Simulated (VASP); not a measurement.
# YZrF2 (P4/mmm) in VASP: a series of runs, part 2 of 2

VASP 6.6.1.

## Step 3: Single point, PBE

INCAR

```
SYSTEM = YZrF2
ALGO     = Normal         ! electronic algorithm
EDIFF    = 1E-6           ! SCF threshold, eV
ENCUT    = 520            ! plane-wave cutoff, eV
GGA      = PE             ! functional
ISIF     = 2              ! what is computed and relaxed
ISMEAR   = 0              ! smearing method
LASPH    = .True.         ! aspherical terms in the spheres
LCHARG   = .True.         ! write CHGCAR
LELF     = .True.         ! ELF
LREAL    = .False.        ! projectors in reciprocal space
LVHAR    = .True.       
LWAVE    = .False.        ! write WAVECAR
NBANDS   = 26             ! bands
NELM     = 60             ! most SCF steps
PREC     = Accurate       ! precision mode
SIGMA    = 0.1            ! smearing width, eV
```

KPOINTS

```
k-points
0
Gamma
  10 10 14
  0 0 0
```

POSCAR

```
YZrF2
1.0
    4.5159865448      0.0000000000      0.0000000000
    0.0000000000      4.5159865448      0.0000000000
    0.0000000000      0.0000000000      3.3403728253
Y Zr F
1 1 2
Direct
    0.5000000000      0.5000000000      0.5000000000
    0.0000000000      0.0000000000      0.0000000000
    0.5000000000      0.0000000000      0.0000000000
    0.0000000000      0.5000000000      0.0000000000
```

Potentials or basis: VASP PAW PBE potentials, release 64 (Y_sv, Zr_sv, F).

On the command line:

```bash
$ cat potpaw_PBE.64/Y_sv/POTCAR potpaw_PBE.64/Zr_sv/POTCAR potpaw_PBE.64/F/POTCAR > POTCAR
$ mpirun -np 1 vasp_std > vasp.out
```

Wall time 9 min (1 thread of Intel Xeon 8259CL, shared host); peak memory 0.44 GiB.

Results (log left out):

| Item | Value |
| --- | --- |
| Free energy | -25.3606 eV |
| Pressure | -0.1 GPa |
| Band gap on the k mesh | zero (an odd number of electrons rules out a gap without spin polarisation) |

Stress tensor (GPa, compression positive):
```
-0.03  0.00  0.00
 0.00 -0.03  0.00
 0.00  0.00 -0.18
```

Levels at points of the mesh, in eV from the Fermi level:
```csv
k point,band 14,band 15,band 16,band 17,band 18,band 19,band 20,band 21,band 22,band 23
"(0.00, 0.00, 0.00)",-8.03,-7.71,-7.59,-3.53,-1.85,-1.42,0.55,1.03,1.19,1.19
"(0.50, 0.00, 0.00)",-8.32,-7.78,-7.75,-2.39,-1.08,-0.27,0.41,0.55,1.58,1.66
"(0.50, 0.50, 0.00)",-7.97,-7.89,-7.89,-2.55,-0.49,0.70,1.95,1.95,1.97,1.97
"(0.00, 0.00, 0.50)",-8.41,-8.04,-8.04,-0.91,-0.91,0.08,0.36,1.63,1.67,1.83
"(0.50, 0.00, 0.50)",-8.29,-8.27,-8.20,-1.72,-0.66,0.10,0.22,1.73,2.48,3.03
"(0.50, 0.50, 0.50)",-8.50,-8.50,-7.80,-0.59,-0.03,-0.03,0.21,0.21,1.46,2.17
```

Caveat: an odd number of electrons without spin polarisation forces a metal; a magnetic or distorted state may lie lower.

## Step 4: Relaxation of cell and atoms, PBE

INCAR

```
SYSTEM = YZrF2
PREC = Accurate
ENCUT = 600
EDIFF = 1E-6
ISMEAR = 0
SIGMA = 0.1
LREAL = .False.
LASPH = .True.
NELM = 60
ALGO = Normal
ISIF = 3
LWAVE = .False.
LCHARG = .False.
GGA = PE
IBRION = 2
NSW = 100
EDIFFG = -0.01
```

KPOINTS

```
regular mesh
0
Gamma
  10 10 14
  0 0 0
```

POSCAR

```
YZrF2
1.0
    4.5114657221      0.0000000000      0.0000000000
    0.0000000000      4.5114657221      0.0000000000
    0.0000000000      0.0000000000      3.3528982225
Y Zr F
1 1 2
Direct
    0.5000000000      0.5000000000      0.5000000000
    0.0000000000      0.0000000000      0.0000000000
    0.5000000000      0.0000000000      0.0000000000
    0.0000000000      0.5000000000      0.0000000000
```

Potentials or basis: VASP PAW PBE potentials, release 64 (Y_sv, Zr_sv, F).

On the command line:

```bash
$ cat potpaw_PBE.64/Y_sv/POTCAR potpaw_PBE.64/Zr_sv/POTCAR potpaw_PBE.64/F/POTCAR > POTCAR
$ mpirun -np 1 vasp_std > vasp.out
```

OUTCAR:

```text
SYSTEM = YZrF2
   PREC = Accurate
   ENCUT = 600
   EDIFF = 1E-6
   ISMEAR = 0
   LREAL = .False.
   LASPH = .True.
   NELM = 60
   ISIF = 3
   GGA = PE
   IBRION = 2
   NSW = 100
   EDIFFG = -0.01

 ion  position               nearest neighbor table
   1  0.500  0.500  0.500-   3 2.81   4 2.81   3 2.81   4 2.81   3 2.81   3 2.81   4 2.81   4 2.81
                             2 3.60   2 3.60   2 3.60   2 3.60   2 3.60   2 3.60   2 3.60   2 3.60
   2  0.000  0.000  0.000-   3 2.26   4 2.26   4 2.26   3 2.26   1 3.60   1 3.60   1 3.60   1 3.60
                             1 3.60   1 3.60   1 3.60   1 3.60
   3  0.500  0.000  0.000-   2 2.26   2 2.26   1 2.81   1 2.81   1 2.81   1 2.81
   4  0.000  0.500  0.000-   2 2.26   2 2.26   1 2.81   1 2.81   1 2.81   1 2.81

  LATTYP: Found a simple tetragonal cell.
 ALAT       =     4.5114657221
 C/A-ratio  =     0.7431948792

  Lattice vectors:

 A1 = (   4.5114657221,   0.0000000000,   0.0000000000)
 A2 = (   0.0000000000,   4.5114657221,   0.0000000000)
 A3 = (   0.0000000000,   0.0000000000,   3.3528982225)

Analysis of symmetry for initial positions (statically):
=====================================================================
 Subroutine PRICEL returns:
 Original cell was already a primitive cell.

 Routine SETGRP: Setting up the symmetry group for a
 simple tetragonal supercell.

 Subroutine GETGRP returns: Found 16 space group operations
 (whereof 16 operations were pure point group operations)
 out of a pool of 16 trial point group operations.

The static configuration has the point symmetry D_4h.

Analysis of symmetry for dynamics (positions and initial velocities):
=====================================================================
 Subroutine PRICEL returns:
 Original cell was already a primitive cell.

 Routine SETGRP: Setting up the symmetry group for a
 simple tetragonal supercell.

 Subroutine GETGRP returns: Found 16 space group operations
[... 132 lines left out ...]
   GGA     = PE    functional components
   LHFCALC =     F    Hartree Fock is set to
   AEXX    =    0.0000 exact exchange contribution
   IVDW    =     0    specifies the selected vdW correction
   LEPSILON=     F    determine dielectric tensor
   LRPA    =     F    only Hartree local field effects (RPA)
 conjugate gradient relaxation of ions
 non-spin polarized calculation
 Gauss-broadening in eV      SIGMA  =   0.10
  energy-cutoff  :      600.00
  volume of cell :       68.24
 maximum number of plane-waves:      2312
   NGX = 19   NGY = 19   NGZ = 13

--------------------------------------- Ionic step        1  -------------------------------------------

 number of electron      37.0000009 magnetization

 Free energy of the ion-electron system (eV)
  ---------------------------------------------------
  ext. energy  EPLUGINS =         0.00000000
  ---------------------------------------------------
  free energy    TOTEN  =       -25.36436960 eV

  energy without entropy =      -25.34568413  energy(sigma->0) =      -25.35502687

------------------------ aborting loop because EDIFF is reached ----------------------------------------

  FORCE on cell =-STRESS in cart. coord.  units (eV):
  Direction    XX          YY          ZZ          XY          YZ          ZX
  --------------------------------------------------------------------------------------
  -------------------------------------------------------------------------------------
  Total        0.0025459      0.0025459     -0.2072094      0.0000000     -0.0000000      0.0000000
  in kB        0.0597728      0.0597728     -4.8647925      0.0000000     -0.0000000      0.0000000
  external PRESSURE =      -1.5817490 kB  Pullay stress =       0.0000000 kB
[... 177 lines left out ...]
--------------------------------------- Ionic step        6  -------------------------------------------

 number of electron      37.0000013 magnetization

 Free energy of the ion-electron system (eV)
  ---------------------------------------------------
  ext. energy  EPLUGINS =         0.00000000
  ---------------------------------------------------
  free energy    TOTEN  =       -25.36505631 eV

  energy without entropy =      -25.34640662  energy(sigma->0) =      -25.35573146

 E-fermi :   6.9168     XC(G=0): -10.5149

 val. band max:        6.9129068106   @ k =   0.1000   0.0000   0.4286
 cond. band min:       6.9184272405   @ k =   0.5000   0.3000   0.2857
 fundamental gap:      0.0055204299
 Fermi energy:         6.9167660634

 k-point     1 :       0.0000    0.0000    0.0000
  band No.  band energies     occupation
      1     -43.0716      2.00000
      2     -36.9265      2.00000
      3     -21.3538      2.00000
      4     -21.3538      2.00000
      5     -20.5997      2.00000
      6     -19.9322      2.00000
[... 589 lines left out ...]
     21       7.9145      0.00000
     22       8.0634      0.00000

 [... further k-points ...]

------------------------ aborting loop because EDIFF is reached ----------------------------------------

  FORCE on cell =-STRESS in cart. coord.  units (eV):
  Direction    XX          YY          ZZ          XY          YZ          ZX
  --------------------------------------------------------------------------------------
  -------------------------------------------------------------------------------------
  Total       -0.0158347     -0.0158347     -0.0007586      0.0000000      0.0000000     -0.0000000
  in kB       -0.3733006     -0.3733006     -0.0178832      0.0000000      0.0000000     -0.0000000
  external PRESSURE =      -0.2548281 kB  Pullay stress =       0.0000000 kB
[... 19 lines left out ...]
  FREE ENERGIE OF THE ION-ELECTRON SYSTEM (eV)
  ---------------------------------------------------
  free  energy   TOTEN  =       -25.3650563077 eV

  energy  without entropy=      -25.3464066197  energy(sigma->0) =      -25.35573146

 reached required accuracy - stopping structural energy minimisation
```

Run time: 30 min. Hardware: 1 thread of Intel Xeon 8259CL, shared host; peak memory 0.49 GiB.

Results:

| Item | Value |
| --- | --- |
| Free energy | -25.3651 eV |
| Relaxed volume | 16.99 Å³/atom |
| Relaxed cell | a = 4.517 Å, b = 4.517 Å, c = 3.331 Å, α = 90.00°, β = 90.00°, γ = 90.00° |
| Space group after relaxing (to 0.1 Å) | P4/mmm (No. 123) |
| Energy gained by relaxing | 0.2 meV/atom |
| Ionic steps | 6 |
| Pressure after relaxing | 0.0 GPa |
| Band gap on the k mesh | zero (an odd number of electrons rules out a gap without spin polarisation) |

Step by step:
```csv
step,energy change (eV),largest force (eV/Å),pressure (GPa),volume (Å³)
1,0.0000,0.0000,-0.16,68.24
2,-0.0004,0.0000,-0.05,68.08
3,-0.0006,0.0000,0.06,67.94
4,-0.0004,0.0000,0.28,67.65
5,-0.0006,0.0000,0.11,67.86
6,-0.0007,0.0000,-0.03,67.96
```

Final structure:
```
Y Zr F
1.0
     4.51672    0.00000    0.00000
     0.00000    4.51672    0.00000
     0.00000    0.00000    3.33131
Y Zr F
1 1 2
Direct
  0.50000 0.50000 0.50000
  0.00000 0.00000 0.00000
  0.50000 0.00000 0.00000
  0.00000 0.50000 0.00000
```

Caveat: an odd number of electrons without spin polarisation forces a metal; a magnetic or distorted state may lie lower.

## Step 5: Summary

| task | spin | cell | k mesh | cutoff (eV) | gap on the mesh (eV) | pressure (GPa) |
| --- | --- | --- | --- | --- | --- | --- |
| single point | collinear | a = 4.511, b = 4.511, c = 3.353 Å, 4 atoms | 4 × 4 × 6 | 520 | none | 0.0 |
| single point | off | a = 4.516, b = 4.516, c = 3.340 Å, 4 atoms | 10 × 10 × 14 | 520 | none | -0.1 |
| relaxation of cell and atoms | off | relaxed from a = 4.511, b = 4.511, c = 3.353 Å, 4 atoms | 10 × 10 × 14 | 600 | none | 0.0 |

Alike in all rows: level PBE; potentials or basis VASP PAW PBE potentials, release 64 (Y_sv, Zr_sv, F); smearing gaussian 0.1 eV.

Caveats: an odd number of electrons without spin polarisation forces a metal (at least some runs); a magnetic or distorted state may lie lower (at least some runs).

Total energies depend on the potentials used, so only differences within one code and one set of settings carry meaning.

The gap in the log of VASP goes by the Fermi energy; the results here count the filled bands.